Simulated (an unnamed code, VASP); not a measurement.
# Pb in VASP and in the unnamed code

Contents of INCAR:

```
ALGO = Fast
EDIFF = 1E-6
EDIFFG = -0.05
ENCUT = 600
GGA = PE
IBRION = 2
ISIF = 3
ISMEAR = 0
LASPH = True
LCHARG = False
LREAL = False
LWAVE = False
NELM = 80
NSW = 80
PREC = Accurate
SIGMA = 0.1
```

File KPOINTS:

```
k-points
0
Gamma
  10 10 10
```

Contents of POSCAR:

```
Pb
1.0
   -1.5798850211      1.5798850211      1.4771218122
    1.5798850211     -1.5798850211      1.4771218122
    1.5798850211      1.5798850211     -1.4771218122
Pb
1
Direct
    0.0000000000      0.0000000000      0.0000000000
```

Input for the unnamed code:

```yaml
crystal:
  lattice:
    - [-1.5798850211, 1.5798850211, 1.4771218122]
    - [1.5798850211, -1.5798850211, 1.4771218122]
    - [1.5798850211, 1.5798850211, -1.4771218122]
  atoms:
    - { symbol: Pb, position: [0.0, 0.0, 0.0] }
basis:
  ecutwfc: 420
kpoints:
  mp_grid: { grid: [10, 10, 10] }
hamiltonian:
  xc: pbe
scf:
  occupations: { method: gaussian, width: 0.1 }
output:
  forces: true
  stress: true
  eigenvalues: true
relax:
  adjacent_minimum: "off"
  f_tol: 0.05
  max_steps: 60
  cell: { stress_tol: 0.5 }
```

Alike in both runs: task relaxation of cell and atoms; functional PBE; k mesh 10 × 10 × 10; occupations gaussian, width 0.1 eV; no spin polarisation.

|  | VASP | unnamed code |
| --- | --- | --- |
| version | VASP 6.6.1 | unnamed code |
| potentials or method | VASP PAW PBE potentials, release 64 (Pb_d), cutoff 600 eV | scalar-relativistic, plane waves, PAW |
| valence electrons in the cell | 14 | 14 |

The unnamed code gave:

- gap on the k mesh at the Fermi level, each at its own relaxed structure (eV): none
- relaxed volume (Å³/atom): 32.05
- relaxed length of the cell vector where the two differ most in proportion (Å): 3.489

Question: Which values does VASP return?

Answer: gap on the k mesh at the Fermi level, each at its own relaxed structure (eV): none; relaxed volume (Å³/atom): 31.70; relaxed length of the cell vector where the two differ most in proportion (Å): 3.475.

A gap of «none» marks a metal or a gap that the smearing closes.

Spin-orbit coupling is off throughout. Noted on VASP's run: the volume moved by over 15 %.

How long it took:

- unnamed code: 26 s of wall time on 1 thread (processor not recorded), started by `dft run input.yaml --threads 1 --pin off --max-ram 1331MiB --backend cpu --events-out ev --progress --plain --runs-dir out`.

Each run was timed once on a host shared with other jobs, which can slow it. The unnamed code's time covers its whole relaxation, of 17 steps. The unnamed code was a development build.
